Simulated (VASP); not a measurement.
# MnHg (P4/mmm) in VASP: further runs

MnHg is run at these levels: PBE; tasks: single point.

Everything below comes from runs of VASP 6.6.1. Logs are shortened: lines on timing, memory, paths and dates and some standing lists are left out, and cuts for length are marked.

## Step 1: The cell of the first run

Symmetry: P4/mmm, No. 123, tetragonal system. Conventional cell: a = 3.288 Å, b = 3.288 Å, c = 3.313 Å, α = 90.00°, β = 90.00°, γ = 90.00°. Within 3.8 Å of Hg (site symmetry 4/mmm) lie 8 Mn at 2.85 Å and 6 Hg at 3.29 to 3.31 Å. Mn (site symmetry 4/mmm) has 8 Hg at 2.85 Å and 6 Mn at 3.29 to 3.31 Å within 3.8 Å.

## Step 2: Single point, PBE, collinear spin, ferromagnetic start

INCAR reads:

```
PREC = Accurate
ENCUT = 520
EDIFF = 1E-7
ISMEAR = -1
SIGMA = 0.05
LREAL = False
LASPH = True
NELM = 150
ALGO = Normal
ISIF = 2
LWAVE = False
LCHARG = True
ISPIN = 2
MAGMOM = 0 4
LORBIT = 11
LMAXMIX = 4
GGA = PE
LELF = True
LVHAR = True
NBANDS = 24
```

KPOINTS reads:

```
regular mesh
0
Gamma
  7 7 7
```

POSCAR reads:

```
MnHg
1.0
    3.2880000000      0.0000000000      0.0000000000
    0.0000000000      3.2880000000      0.0000000000
    0.0000000000      0.0000000000      3.3130000000
Hg Mn
1 1
Direct
    0.0000000000      0.0000000000      0.0000000000
    0.5000000000      0.5000000000      0.5000000000
```

Potentials or basis: VASP PAW PBE potentials, release 64 (Hg, Mn_pv).

Run with:

```
cat potpaw_PBE.64/Hg/POTCAR potpaw_PBE.64/Mn_pv/POTCAR > POTCAR
mpirun -np 1 vasp_std > vasp.out
```

OUTCAR:

```text
PREC = Accurate
   ENCUT = 520
   EDIFF = 1E-7
   ISMEAR = -1
   LREAL = False
   LASPH = True
   NELM = 150
   ISIF = 2
   ISPIN = 2
   LORBIT = 11
   GGA = PE

 ion  position               nearest neighbor table
   1  0.000  0.000  0.000-   2 2.85   2 2.85   2 2.85   2 2.85   2 2.85   2 2.85   2 2.85   2 2.85

   2  0.500  0.500  0.500-   1 2.85   1 2.85   1 2.85   1 2.85   1 2.85   1 2.85   1 2.85   1 2.85

  LATTYP: Found a simple tetragonal cell.
 ALAT       =     3.2880000000
 C/A-ratio  =     1.0076034063

  Lattice vectors:

 A1 = (   3.2880000000,   0.0000000000,   0.0000000000)
 A2 = (   0.0000000000,   3.2880000000,   0.0000000000)
 A3 = (   0.0000000000,   0.0000000000,   3.3130000000)

Analysis of symmetry for initial positions (statically):
=====================================================================
 Subroutine PRICEL returns:
 Original cell was already a primitive cell.

 Routine SETGRP: Setting up the symmetry group for a
 simple tetragonal supercell.

 Subroutine GETGRP returns: Found 16 space group operations
 (whereof 16 operations were pure point group operations)
 out of a pool of 16 trial point group operations.

The static configuration has the point symmetry D_4h.

Analysis of symmetry for dynamics (positions and initial velocities):
=====================================================================
 Subroutine PRICEL returns:
 Original cell was already a primitive cell.

 Routine SETGRP: Setting up the symmetry group for a
 simple tetragonal supercell.

 Subroutine GETGRP returns: Found 16 space group operations
 (whereof 16 operations were pure point group operations)
 out of a pool of 16 trial point group operations.

The dynamic configuration has the point symmetry D_4h.

Analysis of structural, dynamic, and magnetic symmetry:
=====================================================================
 Subroutine PRICEL returns:
 Original cell was already a primitive cell.

 Routine SETGRP: Setting up the symmetry group for a
 simple tetragonal supercell.

 Subroutine GETGRP returns: Found 16 space group operations
 (whereof 16 operations were pure point group operations)
 out of a pool of 16 trial point group operations.

The overall configuration has the point symmetry D_4h.

 Subroutine INISYM returns: Found 16 space group operations
 (whereof 16 operations are pure point group operations),
 and found     1 'primitive' translations

[... 108 lines left out ...]
   EFERMI =   0.00;   METHOD = LEGACY
   ISMEAR =    -1;   SIGMA  =   0.05  broadening in eV -4-tet -1-fermi 0-gaus
   EFERMI_NEDOS =   21; number of points for ismear=-14 and -15
   IALGO  =     38    algorithm
   IMIX   =      4    mixing-type and parameters
     AMIX     =   0.40;   BMIX     =  1.00
     AMIX_MAG =   1.60;   BMIX_MAG =  1.00
  volume/ion in A,a.u.               =      17.91       120.85
  Fermi-wavevector in a.u.,A,eV,Ry     =   1.452200  2.744260 28.693127  2.108885
  Thomas-Fermi vector in A             =   2.569610
   LORBIT       =     11    0 simple, 1 ext, 2 COOP (PROOUT), +10 PAW based schemes
   GGA     = PE    functional components
   LHFCALC =     F    Hartree Fock is set to
   AEXX    =    0.0000 exact exchange contribution
   IVDW    =     0    specifies the selected vdW correction
   LEPSILON=     F    determine dielectric tensor
   LRPA    =     F    only Hartree local field effects (RPA)
 spin polarized calculation
  energy-cutoff  :      520.00
  volume of cell :       35.82
 maximum number of plane-waves:       977
   NGX = 13   NGY = 13   NGZ = 13

 number of electron      25.0000000 magnetization       3.9064291

 Free energy of the ion-electron system (eV)
  ---------------------------------------------------
  ext. energy  EPLUGINS =         0.00000000
  ---------------------------------------------------
  free energy    TOTEN  =        -8.50675306 eV

  energy without entropy =       -8.49989643  energy(sigma->0) =       -8.50332475

 E-fermi :   5.6723     XC(G=0): -11.7750

 val. band max:        5.6659791152   @ k =   0.4286   0.0000   0.0000
 cond. band min:       5.7312007754   @ k =   0.2857   0.0000   0.0000
 fundamental gap:      0.0652216603
 Fermi energy:         5.6723163290

 spin component 1

 k-point     1 :       0.0000    0.0000    0.0000
  band No.  band energies     occupation
      1     -44.4936      1.00000
      2     -44.4868      1.00000
      3     -44.4868      1.00000
      4      -4.0813      1.00000
      5      -2.6560      1.00000
      6      -2.6458      1.00000
[... 637 lines left out ...]
     23      23.9537      0.00000
     24      24.7455      0.00000

 [... further k-points ...]

 spin component 2

 k-point     1 :       0.0000    0.0000    0.0000
  band No.  band energies     occupation
      1     -40.4443      1.00000
      2     -40.4406      1.00000
      3     -40.4406      1.00000
      4      -3.8629      1.00000
      5      -2.6348      1.00000
      6      -2.6220      1.00000
[... 637 lines left out ...]
     23      24.4893      0.00000
     24      24.8790      0.00000

 [... further k-points ...]
[... 5 lines left out ...]
  --------------------------------------------------------------------------------------
  -------------------------------------------------------------------------------------
  Total        0.5737102      0.5737102      0.5246588      0.0000000     -0.0000000      0.0000000
  in kB       25.6636330     25.6636330     23.4694289      0.0000000     -0.0000000      0.0000000
  external PRESSURE =      24.9322316 kB  Pullay stress =       0.0000000 kB

 VOLUME and BASIS-vectors are now :
 -----------------------------------------------------------------------------
  energy-cutoff  :      520.00
  volume of cell :       35.82
      direct lattice vectors                 reciprocal lattice vectors
     3.288000000  0.000000000  0.000000000     0.304136253  0.000000000  0.000000000
     0.000000000  3.288000000  0.000000000     0.000000000  0.304136253  0.000000000
     0.000000000  0.000000000  3.313000000     0.000000000  0.000000000  0.301841232

 POSITION                                       TOTAL-FORCE (eV/Angst)
 -----------------------------------------------------------------------------------
      0.00000      0.00000      0.00000         0.000000      0.000000      0.000000
      1.64400      1.64400      1.65650         0.000000      0.000000      0.000000
 -----------------------------------------------------------------------------------
    total drift:                                0.000000      0.000000     -0.000000

  FREE ENERGIE OF THE ION-ELECTRON SYSTEM (eV)
  ---------------------------------------------------
  free  energy   TOTEN  =        -8.5067530631 eV

  energy  without entropy=       -8.4998964312  energy(sigma->0) =       -8.50332475

 total charge

# of ion       s       p       d       tot
------------------------------------------
    1        0.817   0.535   9.255  10.607
    2        0.251   6.182   4.981  11.414
--------------------------------------------------
tot          1.067   6.716  14.236  22.020

 magnetization (x)

# of ion       s       p       d       tot
------------------------------------------
    1       -0.045  -0.063   0.050  -0.057
    2        0.025   0.017   3.780   3.822
--------------------------------------------------
tot         -0.020  -0.046   3.831   3.765
```

OSZICAR:

```text
N       E                     dE             d eps       ncg     rms          rms(c)
DAV:   1     0.236693944030E+03    0.23669E+03   -0.13789E+04  3896   0.117E+03
DAV:   2    -0.128253330277E+01   -0.23798E+03   -0.22610E+03  4072   0.345E+02
DAV:   3    -0.892259136606E+01   -0.76401E+01   -0.76171E+01  4520   0.694E+01
DAV:   4    -0.897662820711E+01   -0.54037E-01   -0.54034E-01  4272   0.555E+00
DAV:   5    -0.897742523662E+01   -0.79703E-03   -0.79702E-03  4672   0.615E-01    0.101E+01
DAV:   6    -0.867780263832E+01    0.29962E+00   -0.65912E+00  4352   0.191E+01    0.746E+00
DAV:   7    -0.852179323677E+01    0.15601E+00   -0.19271E+00  4472   0.120E+01    0.505E+00
DAV:   8    -0.850899720126E+01    0.12796E-01   -0.62781E-02  4048   0.185E+00    0.266E+00
DAV:   9    -0.850668621177E+01    0.23110E-02   -0.19340E-02  4528   0.944E-01    0.919E-01
DAV:  10    -0.850667277318E+01    0.13439E-04   -0.24357E-03  4088   0.446E-01    0.900E-02
DAV:  11    -0.850673660975E+01   -0.63837E-04   -0.12165E-04  4400   0.956E-02    0.279E-02
DAV:  12    -0.850674977654E+01   -0.13167E-04   -0.17860E-05  4304   0.338E-02    0.179E-02
DAV:  13    -0.850675332200E+01   -0.35455E-05   -0.35846E-06  4376   0.134E-02    0.898E-03
DAV:  14    -0.850675306337E+01    0.25863E-06   -0.30348E-07  3808   0.475E-03    0.288E-03
DAV:  15    -0.850675306306E+01    0.31150E-09   -0.48733E-08  2280   0.169E-03
   1 F= -.85067531E+01 E0= -.85033247E+01  d E =-.685663E-02  mag=     3.9066
```

stdout:

```text
POSCAR found type information on POSCAR HgMn
 POSCAR found :  2 types and       2 ions
 scaLAPACK will be used
 LDA part: xc-table for (Slater+PW92), standard interpolation
 POSCAR, INCAR and KPOINTS ok, starting setup
 FFT: planning ... GRIDC
 FFT: planning ... GRID_SOFT
 FFT: planning ... GRID
 WAVECAR not read
 entering main loop
```

Run time: 34 s. Hardware: 1 thread of AMD EPYC 9R45 (Zen 5), shared host; peak memory 0.16 GiB.

What came out:

```
Free energy                                           : -8.5068 eV
Pressure                                              : 2.5 GPa
Net moment                                            : 3.91 μB per cell
Site moments                                          : Hg -0.06; Mn +3.82 μB
Valence electrons inside the program's atomic spheres : Hg 10.61; Mn 11.41
```

Caveat: spin-orbit coupling is left out, which moves the levels of the heavy elements.

## Step 3: Single point, PBE, collinear spin, ferromagnetic start

INCAR reads:

```
SYSTEM = MnHg
PREC = Accurate
ENCUT = 520
EDIFF = 1E-7
ISMEAR = -1
SIGMA = 0.05
LREAL = .False.
LASPH = .True.
NELM = 150
ALGO = Fast
ISIF = 2
LWAVE = .False.
LCHARG = .True.
ISPIN = 2
MAGMOM = 0 4
LORBIT = 11
LMAXMIX = 4
GGA = PE
LELF = .True.
LVHAR = .True.
NBANDS = 24
```

KPOINTS reads:

```
regular mesh
0
Gamma
  7 7 7
  0 0 0
```

POSCAR is that of step 2.

Potentials or basis: VASP PAW PBE potentials, release 64 (Hg, Mn_pv).

Run with:

```
cat potpaw_PBE.64/Hg/POTCAR potpaw_PBE.64/Mn_pv/POTCAR > POTCAR
mpirun -np 1 vasp_std > vasp.out
```

It took 39 s on 1 thread of AMD EPYC 9R45 (Zen 5), shared host; peak memory 0.16 GiB.

It converged, with:

```yaml
Free_energy: -8.5068 eV
Pressure: 2.5 GPa
Net_moment: 3.91 μB per cell
Site_moments: Hg -0.06; Mn +3.82 μB
Valence_electrons_inside_the_program's_atomic_spheres: Hg 10.61; Mn 11.41
```

Stress tensor (GPa, compression positive):
```
2.57 0.00 0.00
0.00 2.57 0.00
0.00 0.00 2.35
```

Levels at points of the mesh, in eV from the Fermi level:
Spin up:
```tsv
k point	band 12	band 13	band 14	band 15	band 16	band 17
(0.00, 0.00, 0.00)	-2.04	-2.04	-2.04	4.81	5.03	5.03
```
Spin down:
| k point | band 8 | band 9 | band 10 | band 11 | band 12 | band 13 | band 14 | band 15 |
| --- | --- | --- | --- | --- | --- | --- | --- | --- |
| (0.00, 0.00, 0.00) | -7.08 | -7.07 | 0.33 | 0.35 | 1.48 | 1.48 | 1.49 | 5.17 |

Caveat: spin-orbit coupling is left out, which moves the levels of the heavy elements.

(Continued in part 2 of 2.)
